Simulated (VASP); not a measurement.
# Al3Ni2 (P-1) in VASP: single point with PBEsol

Aim: the single point of Al3Ni2 with PBEsol.

All numbers are computed with VASP 6.6.1; they aren't measurements. Logs are shortened: lines on timing, memory, paths and dates and some standing lists are left out, and cuts for length are marked.

## Step 1: The cell of the first run

The typed cell holds 5 atoms: a = 4.003 Å, b = 4.003 Å, c = 4.868 Å, α = 91.72°, β = 86.57°, γ = 120.00°.

## Step 2: Single point, PBEsol (shear of c along a, cell held: +6.0 %, then relaxed in part)

INCAR reads:

```
PREC     = Accurate       # precision mode
ENCUT    = 520            # plane-wave cutoff, eV
EDIFF    = 1E-6           # SCF threshold, eV
ISMEAR   = 0              # smearing method
SIGMA    = 0.1            # smearing width, eV
LREAL    = False          # projectors in reciprocal space
LASPH    = True           # aspherical terms in the spheres
NELM     = 60             # most SCF steps
ALGO     = Fast           # electronic algorithm
ISIF     = 2              # what is computed and relaxed
LWAVE    = False          # write WAVECAR
LCHARG   = False          # write CHGCAR
GGA      = PS             # functional
NBANDS   = 22             # bands
```

KPOINTS reads:

```
Automatic mesh
0
Gamma
  12 12 8
```

POSCAR reads:

```
Al3Ni2
1.0
    4.0031396444      0.0000000000      0.0000000000
   -2.0015698222      3.4668206269      0.0000000000
    0.2915678768      0.0000000000      4.8594646131
Al Ni
3 2
Direct
    0.0000000000      0.0000000000      0.0000000000
    0.3359039429      0.6678615984      0.6478609693
    0.6640960571      0.3321384016      0.3521390307
    0.3302893661      0.6668962890      0.1455493838
    0.6697106339      0.3331037110      0.8544506162
```

Potentials or basis: VASP PAW PBE potentials, release 64 (Al, Ni).

Command:

```
cat potpaw_PBE.64/Al/POTCAR potpaw_PBE.64/Ni/POTCAR > POTCAR
mpirun -np 1 vasp_std > vasp.out
```

OUTCAR:

```text
PREC = Accurate
   ENCUT = 520
   EDIFF = 1E-6
   ISMEAR = 0
   LREAL = False
   LASPH = True
   NELM = 60
   ISIF = 2
   GGA = PS

 ion  position               nearest neighbor table
   1  0.000  0.000  0.000-   5 2.39   4 2.39   5 2.42   4 2.42   4 2.44   5 2.44   2 2.81   3 2.81
                             2 2.88   3 2.88   2 2.94   3 2.94
   2  0.336  0.668  0.648-   4 2.42   4 2.45   5 2.47   5 2.52   5 2.57   3 2.65   3 2.72   3 2.80
                             1 2.81   1 2.88   1 2.94
   3  0.664  0.332  0.352-   5 2.42   5 2.45   4 2.47   4 2.52   4 2.57   2 2.65   2 2.72   2 2.80
                             1 2.81   1 2.88   1 2.94
   4  0.330  0.667  0.146-   1 2.39   1 2.42   2 2.42   1 2.44   2 2.45   3 2.47   3 2.52   3 2.57
                             5 2.67   5 2.71   5 2.75
   5  0.670  0.333  0.854-   1 2.39   1 2.42   3 2.42   1 2.44   3 2.45   2 2.47   2 2.52   2 2.57
                             4 2.67   4 2.71   4 2.75

  LATTYP: Found a base centered monoclinic cell.
 ALAT       =     4.0031396444
 B/A-ratio  =     1.7320508075
 C/A-ratio  =     1.2160964202
 COS(beta)  =    -0.0598922907

  Lattice vectors:

 A1 = (  -2.0015698222,   3.4668206269,   0.0000000000)
 A2 = (  -2.0015698222,  -3.4668206269,   0.0000000000)
 A3 = (   0.2915678768,   0.0000000000,   4.8594646131)

Analysis of symmetry for initial positions (statically):
=====================================================================
 Subroutine PRICEL returns:
 Original cell was already a primitive cell.

 Routine SETGRP: Setting up the symmetry group for a
 base centered monoclinic supercell.

 Subroutine GETGRP returns: Found  2 space group operations
 (whereof  2 operations were pure point group operations)
 out of a pool of  4 trial point group operations.

The static configuration has the point symmetry S_2 .

Analysis of symmetry for dynamics (positions and initial velocities):
=====================================================================
 Subroutine PRICEL returns:
 Original cell was already a primitive cell.

 Routine SETGRP: Setting up the symmetry group for a
 base centered monoclinic supercell.

 Subroutine GETGRP returns: Found  2 space group operations
 (whereof  2 operations were pure point group operations)
 out of a pool of  4 trial point group operations.

The dynamic configuration has the point symmetry S_2 .

 Subroutine INISYM returns: Found  2 space group operations
 (whereof  2 operations are pure point group operations),
 and found     1 'primitive' translations

[... 93 lines left out ...]
   ICHARG =      2    charge: 1-file 2-atom 10-const
   ISPIN  =      1    spin polarized calculation?
   LNONCOLLINEAR =      F non collinear calculations
   LSORBIT =      F    spin-orbit coupling
   LASPH  =      T    aspherical Exc in radial PAW
   ENCUT  =  520.0 eV  38.22 Ry    6.18 a.u.   7.44  7.44  9.05*2*pi/ulx,y,z
   NELM   =     60;   NELMIN=  2; NELMDL= -5     # of ELM steps
   EDIFF  = 0.1E-05   stopping-criterion for ELM
   LREAL  =      F    real-space projection
[... 7 lines left out ...]
   TEBEG  =    0.0;   TEEND  =   0.0 temperature during run
   PSTRESS=    0.0 pullay stress
   NELECT =      29.0000    total number of electrons
   NUPDOWN=      -1.0000    fix difference up-down
   EMIN   =  10.00;   EMAX   =-10.00  energy-range for DOS
   EFERMI =   0.00;   METHOD = LEGACY
   ISMEAR =     0;   SIGMA  =   0.10  broadening in eV -4-tet -1-fermi 0-gaus
   EFERMI_NEDOS =   21; number of points for ismear=-14 and -15
   IALGO  =     68    algorithm
   IMIX   =      4    mixing-type and parameters
     AMIX     =   0.40;   BMIX     =  1.00
     AMIX_MAG =   1.60;   BMIX_MAG =  1.00
  volume/ion in A,a.u.               =      13.49        91.02
  Fermi-wavevector in a.u.,A,eV,Ry     =   1.235665  2.335068 20.774291  1.526867
  Thomas-Fermi vector in A             =   2.370305
   LORBIT       =      0    0 simple, 1 ext, 2 COOP (PROOUT), +10 PAW based schemes
   GGA     = PS    functional components
   LHFCALC =     F    Hartree Fock is set to
   AEXX    =    0.0000 exact exchange contribution
   IVDW    =     0    specifies the selected vdW correction
   LEPSILON=     F    determine dielectric tensor
   LRPA    =     F    only Hartree local field effects (RPA)
 non-spin polarized calculation
 RMM-DIIS sequential band-by-band and
 Gauss-broadening in eV      SIGMA  =   0.10
  energy-cutoff  :      520.00
  volume of cell :       67.44
 maximum number of plane-waves:      1839
 NGX is ok and might be reduce to    30
   NGX = 15   NGY = 15   NGZ = 19

 number of electron      28.9999996 magnetization

 Free energy of the ion-electron system (eV)
  ---------------------------------------------------
  ext. energy  EPLUGINS =         0.00000000
  ---------------------------------------------------
  free energy    TOTEN  =       -27.59579239 eV

  energy without entropy =      -27.58871769  energy(sigma->0) =      -27.59225504

 E-fermi :   8.4916     XC(G=0): -11.3629

 val. band max:        8.4904442645   @ k =  -0.0833   0.2500   0.5000
 cond. band min:       8.4931657237   @ k =   0.0833   0.1667   0.2500
 fundamental gap:      0.0027214592
 Fermi energy:         8.4915925924

 k-point     1 :       0.0000    0.0000    0.0000
  band No.  band energies     occupation
      1      -2.0677      2.00000
      2       3.2714      2.00000
      3       3.6677      2.00000
      4       4.9043      2.00000
      5       4.9330      2.00000
      6       5.4836      2.00000
[... 589 lines left out ...]
     21      15.3345      0.00000
     22      16.1618      0.00000

 [... further k-points ...]
[... 5 lines left out ...]
  --------------------------------------------------------------------------------------
  -------------------------------------------------------------------------------------
  Total        0.1393716      0.1333948      0.0922911      0.0017824      0.0440423     -2.4067621
  in kB        3.3110388      3.1690482      2.1925510      0.0423433      1.0463084    -57.1772435
  external PRESSURE =       2.8908793 kB  Pullay stress =       0.0000000 kB

 VOLUME and BASIS-vectors are now :
 -----------------------------------------------------------------------------
  energy-cutoff  :      520.00
  volume of cell :       67.44
      direct lattice vectors                 reciprocal lattice vectors
     4.003139644  0.000000000  0.000000000     0.249803926  0.144224364 -0.014988236
    -2.001569822  3.466820627  0.000000000     0.000000000  0.288448728  0.000000000
     0.291567877  0.000000000  4.859464613     0.000000000  0.000000000  0.205783986

 POSITION                                       TOTAL-FORCE (eV/Angst)
 -----------------------------------------------------------------------------------
      0.00000      0.00000      0.00000         0.000000      0.000000      0.000000
      0.19679      2.31536      3.14826         0.002369     -0.000529     -0.000307
      2.09634      1.15146      1.71121        -0.002369      0.000529      0.000307
      0.02979      2.31201      0.70729         0.001342      0.000454      0.013057
      2.26335      1.15481      4.15217        -0.001342     -0.000454     -0.013057
 -----------------------------------------------------------------------------------
    total drift:                               -0.000000      0.000000     -0.000000

  FREE ENERGIE OF THE ION-ELECTRON SYSTEM (eV)
  ---------------------------------------------------
  free  energy   TOTEN  =       -27.5957923878 eV

  energy  without entropy=      -27.5887176943  energy(sigma->0) =      -27.59225504
```

OSZICAR:

```text
N       E                     dE             d eps       ncg     rms          rms(c)
DAV:   1     0.137999060137E+03    0.13800E+03   -0.11829E+04 25528   0.134E+03
DAV:   2    -0.239325364346E+02   -0.16193E+03   -0.15312E+03 25658   0.272E+02
DAV:   3    -0.310176115203E+02   -0.70851E+01   -0.69117E+01 31370   0.724E+01
DAV:   4    -0.311719292777E+02   -0.15432E+00   -0.15417E+00 29792   0.957E+00
DAV:   5    -0.311774776202E+02   -0.55483E-02   -0.55480E-02 32224   0.194E+00    0.192E+01
RMM:   6    -0.379466151152E+02   -0.67691E+01   -0.74068E+01 29201   0.951E+01    0.297E+01
RMM:   7    -0.278540134952E+02    0.10093E+02   -0.21366E+01 25523   0.537E+01    0.302E+00
RMM:   8    -0.276432520846E+02    0.21076E+00   -0.12864E+00 25703   0.980E+00    0.219E+00
RMM:   9    -0.275934221232E+02    0.49830E-01   -0.26738E-01 26941   0.441E+00    0.548E-01
RMM:  10    -0.275960921416E+02   -0.26700E-02   -0.42440E-02 29707   0.167E+00    0.468E-01
RMM:  11    -0.275964398962E+02   -0.34775E-03   -0.12178E-02 30318   0.126E+00    0.332E-01
RMM:  12    -0.275970837153E+02   -0.64382E-03   -0.12020E-02 28412   0.111E+00    0.351E-01
RMM:  13    -0.275957692772E+02    0.13144E-02   -0.25731E-03 29313   0.610E-01    0.413E-02
RMM:  14    -0.275957849153E+02   -0.15638E-04   -0.49544E-04 31015   0.161E-01    0.305E-02
RMM:  15    -0.275958000623E+02   -0.15147E-04   -0.13569E-04 35946   0.782E-02    0.261E-02
RMM:  16    -0.275957931998E+02    0.68624E-05   -0.40422E-05 29229   0.527E-02    0.135E-02
RMM:  17    -0.275957918758E+02    0.13240E-05   -0.96427E-06 28412   0.356E-02    0.348E-03
RMM:  18    -0.275957923878E+02   -0.51193E-06   -0.41620E-06 23150   0.132E-02
   1 F= -.27595792E+02 E0= -.27592255E+02  d E =-.707469E-02
```

stdout:

```text
POSCAR found type information on POSCAR AlNi
 POSCAR found :  2 types and       5 ions
 scaLAPACK will be used
 -----------------------------------------------------------------------------
|                                                                             |
|                                                                             |
|     You enforced a specific xc type in the INCAR file but a different       |
|     I HOPE YOU KNOW WHAT YOU ARE DOING!                                     |
|                                                                             |
 -----------------------------------------------------------------------------

 LDA part: xc-table for (Slater+PW92), standard interpolation
 POSCAR, INCAR and KPOINTS ok, starting setup
 FFT: planning ... GRIDC
 FFT: planning ... GRID_SOFT
 FFT: planning ... GRID
 WAVECAR not read
 entering main loop
```

Run time: 26 min. Hardware: 1 thread of Intel Xeon 8259CL, shared host; peak memory 0.77 GiB.

Results:

```yaml
Free_energy: -27.5958 eV
Pressure: 0.3 GPa
Largest_force: 0.013 eV/Å
Band_gap_on_the_k_mesh: zero (an odd number of electrons rules out a gap without spin polarisation)
```

Forces on the atoms (eV/Å):
```
Al   0.000  0.000  0.000
Al   0.002 -0.001  0.000
Al  -0.002  0.001  0.000
Ni   0.001  0.000  0.013
Ni  -0.001  0.000 -0.013
```

Stress tensor (GPa, compression positive):
```
 0.33  0.00 -5.72
 0.00  0.32  0.10
-5.72  0.10  0.22
```

Levels at points of the mesh, in eV from the Fermi level:
```
           k point  band 12  band 13  band 14  band 15  band 16  band 17  band 18  band 19
(0.00, 0.00, 0.00)    -1.60    -1.29     1.28     1.31     3.17     3.18     4.39     4.76
(0.50, 0.00, 0.00)    -1.86    -1.56    -1.48    -1.34     1.05     2.21     2.54     4.65
(0.50, 0.50, 0.00)    -1.77    -1.64    -1.57    -0.94     1.65     1.69     2.23     4.73
(0.00, 0.50, 0.00)    -1.81    -1.58    -1.50    -1.21     1.37     2.08     2.24     4.50
(0.00, 0.00, 0.50)    -1.71     2.62     2.72     2.80     2.86     3.41     4.12     4.27
(0.50, 0.00, 0.50)    -1.78    -1.71    -1.11    -0.32     1.49     2.13     3.30     6.57
(0.50, 0.50, 0.50)    -1.75    -1.68    -0.99    -0.33     1.56     2.14     3.24     5.85
(0.00, 0.50, 0.50)    -1.80    -1.67    -1.06    -0.34     1.49     2.20     3.34     6.42
```

Caveat: the cell differs from its parent crystal (shear of c along a, cell held: +6.0 %, then relaxed in part); the PAW data sets were made with another functional, which shifts forces and pressure a little. Spin polarisation is off, so any magnetic state and its effect on volume and gap are missing.
